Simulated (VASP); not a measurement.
A run of VASP 6.6.1 is set up as follows.

INCAR

```
  PREC = Accurate
  ENCUT = 600
  EDIFF = 1E-7
  ISMEAR = 0
  SIGMA = 0.1
  LREAL = False
  LASPH = True
  NELM = 80
  ALGO = Fast
  ISIF = 3
  LWAVE = False
  LCHARG = False
  GGA = PE
  IBRION = 2
  NSW = 80
  EDIFFG = -0.01
```

File KPOINTS:

```
regular mesh
0
Gamma
  6 10 1
```

File POSCAR:

```
Te2Mo
1.0
    6.3616090156      0.0000000000      0.0000000000
    0.0000000000      3.4804030600      0.0000000000
   -0.0857412231      0.0000000000     36.1758904685
Te Mo
4 2
Direct
    0.0791521300      0.7500000000      0.4434726800
    0.9208478700      0.2500000000      0.5565273200
    0.5707489000      0.2500000000      0.4592964200
    0.4292511000      0.7500000000      0.5407035800
    0.8186524400      0.7500000000      0.5025346300
    0.1813475600      0.2500000000      0.4974653700
```

Potentials or basis: VASP PAW PBE potentials, release 64 (Te, Mo_sv).

Command:

```console
$ cat potpaw_PBE.64/Te/POTCAR potpaw_PBE.64/Mo_sv/POTCAR > POTCAR
$ mpirun -np 1 vasp_std > vasp.out
```

Task: Estimate the space group after relaxing (to 0.1 Å).

Result: P2_1/m (No. 11).

Task: Predict the band gap on the k mesh.

Result: Zero (bands 26 and 27 overlap by 0.24 eV).

Task: Estimate the relaxed cell.

Result: a = 6.369 Å, b = 3.462 Å, c = 36.405 Å, α = 90.00°, β = 89.88°, γ = 90.00°.

Forces on the atoms (eV/Å):
```
Te  -0.002  0.000 -0.009
Te   0.002  0.000  0.009
Te   0.001  0.000 -0.002
Te  -0.001  0.000  0.002
Mo  -0.005  0.000  0.001
Mo   0.005  0.000 -0.001
```

Caveat: there is no dipole correction, which matters where the two faces differ; the relaxation moved the vacuum too, so the length across it says nothing of the material; spin-orbit coupling is left out, which moves the levels of the heavy elements.

The PBE cell relaxation behind this (6 atoms in its input) needed 3.1 h of wall time on one MPI rank of virtual AMD Turin. The host was shared, so the time is rough.
